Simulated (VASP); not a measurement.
A run of VASP 6.6.1 is set up as follows.

The input POSCAR:

```
Y
1.0
    5.9040362881      0.0000000000      0.0000000000
   -2.9520181440      5.1130454104      0.0000000000
    0.0000000000      0.0000000000      3.6828166162
Y
3
Direct
    0.0000000000      0.0000000000      0.0000000000
    0.3333333333      0.6666666667      0.5000000000
    0.6666666667      0.3333333333      0.5000000000
```

File INCAR.step1:

```
SYSTEM = Y
PREC = Accurate
ENCUT = 550
ISMEAR = -1
SIGMA = 0.1
LREAL = .False.
LASPH = .True.
NELM = 120
NBANDS = 24
GGA = PE
ALGO = Normal
EDIFF = 1E-5
LWAVE = .True.
LCHARG = .False.
GGA_COMPAT = .False.
```

Contents of INCAR.step2:

```
SYSTEM = Y
PREC = Accurate
ENCUT = 550
EDIFF = 1E-6
ISMEAR = -1
SIGMA = 0.1
LREAL = .False.
LASPH = .True.
NELM = 120
ALGO = Normal
ISIF = 2
LWAVE = .False.
LCHARG = .False.
METAGGA = R2SCAN
LMIXTAU = .True.
NBANDS = 24
ISTART = 1
GGA_COMPAT = .False.
```

Contents of KPOINTS:

```
Automatic mesh
0
Gamma
  7 7 10
  0 0 0
```

Potentials or basis: VASP PAW PBE potentials, release 64 (Y_sv).

Run with:

```sh
$ cat potpaw_PBE.64/Y_sv/POTCAR > POTCAR
$ cp INCAR.step1 INCAR
$ mpirun -np 1 vasp_std > vasp.out
$ cp INCAR.step2 INCAR
$ mpirun -np 1 vasp_std > vasp.out
```

Estimate the pressure.

-3.7 GPa.

Predict the band gap on the k mesh.

zero (an odd number of electrons rules out a gap without spin polarisation).

Stress tensor (GPa, compression positive):
```
-3.73  0.00  0.00
 0.00 -3.73  0.00
 0.00  0.00 -3.65
```

Caveat: the cell stands under tension; the PAW data sets were made with another functional, which shifts forces and pressure a little.

Time and hardware: the r2SCAN single point behind this (3 atoms in its input) needed 15 min of wall time on one MPI rank of virtual AMD Turin. The host was shared with other jobs, which can slow a run.
